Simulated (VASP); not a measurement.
# MnS (Fm-3m) in VASP: a series of runs, part 2 of 3

VASP 6.6.1.

## (3) Relaxation of cell and atoms, revPBE, collinear spin, ferromagnetic start

This run uses another cell than the first one, of 17.67 Å³/atom.

The input, INCAR:

```
  PREC = Accurate
  ENCUT = 600
  EDIFF = 1E-7
  ISMEAR = -1
  SIGMA = 0.05
  LREAL = F
  LASPH = T
  NELM = 150
  ALGO = Normal
  ISIF = 3
  LWAVE = F
  LCHARG = F
  ISPIN = 2
  MAGMOM = 4 0
  LORBIT = 11
  LMAXMIX = 4
  GGA = RE
  IBRION = 2
  NSW = 80
  EDIFFG = -0.005
```

The input, KPOINTS:

```
regular mesh
0
Gamma
  7 7 7
```

The input, POSCAR:

```
MnS
1.0
    0.0000000000      2.6045000000      2.6045000000
    2.6045000000      0.0000000000      2.6045000000
    2.6045000000      2.6045000000      0.0000000000
Mn S
1 1
Direct
    0.0000000000      0.0000000000      0.0000000000
    0.5000000000      0.5000000000      0.5000000000
```

Potentials or basis: VASP PAW PBE potentials, release 64 (Mn_pv, S).

Started as:

```console
$ cat potpaw_PBE.64/Mn_pv/POTCAR potpaw_PBE.64/S/POTCAR > POTCAR
$ mpirun -np 1 vasp_std > vasp.out
```

Run time: 30 s. Hardware: 1 thread of AMD EPYC 9R45 (Zen 5), shared host; peak memory 0.16 GiB.

Results (log left out):

| Property | Result |
| --- | --- |
| Free energy | -13.5501 eV |
| Relaxed volume | 17.46 Å³/atom |
| Relaxed cell | a = 3.669 Å, b = 3.669 Å, c = 3.669 Å, α = 60.00°, β = 60.00°, γ = 60.00° |
| Space group after relaxing (to 0.1 Å) | Fm-3m (No. 225) |
| Energy gained by relaxing | 0.5 meV/atom |
| Ionic steps | 2 |
| Pressure after relaxing | 0.0 GPa |
| Net moment | 4.71 μB per cell |
| Site moments | Mn +4.26; S +0.10 μB |
| Valence electrons inside the program's atomic spheres | Mn 11.30; S 3.75 |

Step by step:
| step | energy change (eV) | largest force (eV/Å) | pressure (GPa) | volume (Å³) |
| --- | --- | --- | --- | --- |
| 1 | 0.0000 | 0.0000 | -0.72 | 35.33 |
| 2 | -0.0009 | 0.0000 | 0.02 | 34.93 |

Final structure:
```
Mn S
1.0
     0.00000    2.59447    2.59447
     2.59447    0.00000    2.59447
     2.59447    2.59447    0.00000
Mn S
1 1
Direct
  0.00000 0.00000 0.00000
  0.50000 0.50000 0.50000
```

Levels at points of the mesh, in eV from the Fermi level:
Spin up:
```csv
k point,band 9,band 10,band 11,band 12,band 13,band 14,band 15
"(0.00, 0.00, 0.00)",-3.40,-1.97,-1.97,-1.97,1.78,8.52,8.52
```
Spin down:
```
           k point  band 3  band 4  band 5  band 6  band 7  band 8  band 9  band 10  band 11  band 12
(0.00, 0.00, 0.00)  -46.28  -14.44   -1.76   -1.76   -1.76    0.29    0.29     0.29     0.32     0.32
```

Caveat: the PAW data sets were made with another functional, which shifts forces and pressure a little; a cell with one magnetic atom can't hold antiferromagnetic order, which such compounds often take; semilocal functionals often make such compounds metallic where correlation or magnetic order opens a gap, which also shifts bond lengths.

## (4) Single point, PBE-based screened hybrid with 15 % exact exchange, collinear spin, ferromagnetic start

This run uses another cell than the first one, of 17.67 Å³/atom.

POSCAR is that of step 3.

The input, INCAR.step1:

```
PREC     = Accurate       # precision mode
ENCUT    = 400            # plane-wave cutoff, eV
EDIFF    = 1E-5           # SCF threshold, eV
ISMEAR   = -1             # smearing method
SIGMA    = 0.05           # smearing width, eV
LREAL    = F              # projectors in reciprocal space
LASPH    = T              # aspherical terms in the spheres
NELM     = 200            # most SCF steps
ALGO     = Normal         # electronic algorithm
ISIF     = 2              # what is computed and relaxed
LWAVE    = T              # write WAVECAR
LCHARG   = F              # write CHGCAR
ISPIN    = 2              # spin polarisation
MAGMOM   = 4 0            # initial moments
LORBIT   = 11             # projections on sites
LMAXMIX  = 4              # l up to which the mixer works
GGA      = PE             # functional
NBANDS   = 20             # bands
GGA_COMPAT= F
```

The input, INCAR.step2:

```
PREC     = Accurate       # precision mode
ENCUT    = 400            # plane-wave cutoff, eV
EDIFF    = 1E-6           # SCF threshold, eV
ISMEAR   = -1             # smearing method
SIGMA    = 0.05           # smearing width, eV
LREAL    = F              # projectors in reciprocal space
LASPH    = T              # aspherical terms in the spheres
NELM     = 200            # most SCF steps
ALGO     = Normal         # electronic algorithm
ISIF     = 2              # what is computed and relaxed
LWAVE    = F              # write WAVECAR
LCHARG   = F              # write CHGCAR
ISPIN    = 2              # spin polarisation
MAGMOM   = 4 0            # initial moments
LORBIT   = 11             # projections on sites
LMAXMIX  = 4              # l up to which the mixer works
GGA      = PE             # functional
LHFCALC  = T              # exact exchange
AEXX     = 0.15           # exact-exchange fraction
HFSCREEN = 0.2078699      # screening, 1/A
PRECFOCK = Normal       
ISTART   = 1            
NBANDS   = 20             # bands
GGA_COMPAT= F
```

The input, KPOINTS:

```
Automatic mesh
0
Gamma
  5 5 5
```

Potentials or basis: VASP PAW PBE potentials, release 64 (Mn_pv, S).

Started as:

```console
$ cat potpaw_PBE.64/Mn_pv/POTCAR potpaw_PBE.64/S/POTCAR > POTCAR
$ cp INCAR.step1 INCAR
$ mpirun -np 1 vasp_std > vasp.out
$ cp INCAR.step2 INCAR
$ mpirun -np 1 vasp_std > vasp.out
```

OUTCAR:

```text
PREC = Accurate
   ENCUT = 400
   EDIFF = 1E-6
   ISMEAR = -1
   LREAL = F
   LASPH = T
   NELM = 200
   ISIF = 2
   ISPIN = 2
   LORBIT = 11
   GGA = PE
   LHFCALC = T
   AEXX = 0.15
   HFSCREEN = 0.2078699
   PRECFOCK = Normal
   ISTART = 1

 ion  position               nearest neighbor table
   1  0.000  0.000  0.000-   2 2.60   2 2.60   2 2.60   2 2.60   2 2.60   2 2.60
   2  0.500  0.500  0.500-   1 2.60   1 2.60   1 2.60   1 2.60   1 2.60   1 2.60

  LATTYP: Found a face centered cubic cell.
 ALAT       =     5.2090000000

  Lattice vectors:

 A1 = (   0.0000000000,   2.6045000000,   2.6045000000)
 A2 = (   2.6045000000,   0.0000000000,   2.6045000000)
 A3 = (   2.6045000000,   2.6045000000,   0.0000000000)

Analysis of symmetry for initial positions (statically):
=====================================================================
 Subroutine PRICEL returns:
 Original cell was already a primitive cell.

 Routine SETGRP: Setting up the symmetry group for a
 face centered cubic supercell.

 Subroutine GETGRP returns: Found 48 space group operations
 (whereof 48 operations were pure point group operations)
 out of a pool of 48 trial point group operations.

The static configuration has the point symmetry O_h .

Analysis of symmetry for dynamics (positions and initial velocities):
=====================================================================
 Subroutine PRICEL returns:
 Original cell was already a primitive cell.

 Routine SETGRP: Setting up the symmetry group for a
 face centered cubic supercell.

 Subroutine GETGRP returns: Found 48 space group operations
 (whereof 48 operations were pure point group operations)
 out of a pool of 48 trial point group operations.

[... 140 lines left out ...]
  volume of cell :       35.33
 maximum number of plane-waves:       656
  NGX = 20; NGY = 20; NGZ = 20

 number of electron      19.0000021 magnetization       4.9939561

 Free energy of the ion-electron system (eV)
  ---------------------------------------------------
  ext. energy  EPLUGINS =         0.00000000
  ---------------------------------------------------
  free energy    TOTEN  =       -17.81745852 eV

  energy without entropy =      -17.81669095  energy(sigma->0) =      -17.81707474

 E-fermi :   6.5089     XC(G=0):  -9.5028

 val. band max:        6.2788880115   @ k =  -0.2000   0.2000   0.0000
 cond. band min:       6.6813464977   @ k =   0.4000   0.4000   0.0000
 fundamental gap:      0.4024584862
 Fermi energy:         6.5088850729

 spin component 1

 k-point     1 :       0.0000    0.0000    0.0000
  band No.  band energies     occupation
      1     -47.0052      1.00000
      2     -47.0052      1.00000
      3     -47.0052      1.00000
      4      -9.0014      1.00000
      5       1.8718      1.00000
      6       1.8718      1.00000
[... 206 lines left out ...]
      6       0.8374      1.00000
[... 12 lines left out ...]
     19      22.9266      0.00000
     20      23.5968      0.00000
 Fermi energy:         6.5088850729

 spin component 2

 k-point     1 :       0.0000    0.0000    0.0000
  band No.  band energies     occupation
      1     -41.1025      1.00000
      2     -41.1025      1.00000
      3     -41.1025      1.00000
      4      -8.6097      1.00000
      5       4.8428      1.00000
      6       4.8428      1.00000
[... 219 lines left out ...]
     19      23.8001      0.00000
     20      24.3820      0.00000

------------------------ aborting loop because EDIFF is reached ----------------------------------------

  FORCE on cell =-STRESS in cart. coord.  units (eV):
  Direction    XX          YY          ZZ          XY          YZ          ZX
  --------------------------------------------------------------------------------------
  -------------------------------------------------------------------------------------
  Total        0.2262072      0.2262072      0.2262072      0.0000000     -0.0000000      0.0000000
  in kB       10.2568481     10.2568481     10.2568481      0.0000000     -0.0000000      0.0000000
  external PRESSURE =      10.2568481 kB  Pullay stress =       0.0000000 kB

 VOLUME and BASIS-vectors are now :
 -----------------------------------------------------------------------------
  energy-cutoff  :      400.00
  volume of cell :       35.33
      direct lattice vectors                 reciprocal lattice vectors
     0.000000000  2.604500000  2.604500000    -0.191975427  0.191975427  0.191975427
     2.604500000  0.000000000  2.604500000     0.191975427 -0.191975427  0.191975427
     2.604500000  2.604500000  0.000000000     0.191975427  0.191975427 -0.191975427

 POSITION                                       TOTAL-FORCE (eV/Angst)
 -----------------------------------------------------------------------------------
      0.00000      0.00000      0.00000        -0.000000      0.000000      0.000000
      2.60450      2.60450      2.60450         0.000000     -0.000000     -0.000000
 -----------------------------------------------------------------------------------
    total drift:                               -0.000002     -0.000001     -0.000004

  FREE ENERGIE OF THE ION-ELECTRON SYSTEM (eV)
  ---------------------------------------------------
  free  energy   TOTEN  =       -17.8174585228 eV

  energy  without entropy=      -17.8166909511  energy(sigma->0) =      -17.81707474

 total charge

# of ion       s       p       d       tot
------------------------------------------
    1        0.212   6.167   4.892  11.271
    2        1.316   2.464   0.000   3.781
--------------------------------------------------
tot          1.528   8.631   4.892  15.051

 magnetization (x)

# of ion       s       p       d       tot
------------------------------------------
    1        0.046   0.035   4.428   4.509
    2        0.025   0.105   0.000   0.130
--------------------------------------------------
tot          0.071   0.140   4.428   4.639
```

It took 19 min on 1 thread of Oxide Virtual Turin-like, shared host; peak memory 0.23 GiB.

Results:

```
Free energy                                           : -17.8175 eV
Pressure                                              : 1.0 GPa
Band gap on the k mesh                                : 0.40 eV (least direct gap 2.34 eV)
Net moment                                            : 4.99 μB per cell
Site moments                                          : Mn +4.51; S +0.13 μB
Valence electrons inside the program's atomic spheres : Mn 11.27; S 3.78
```

Caveat: the PAW data sets were made with another functional, which shifts forces and pressure a little; an odd mesh through Γ misses points on the zone boundary, where band edges can lie; a cell with one magnetic atom can't hold antiferromagnetic order, which such compounds often take.

[end of part 2 of 3]

The gap in the log of VASP goes by the Fermi energy; the results here count the filled bands.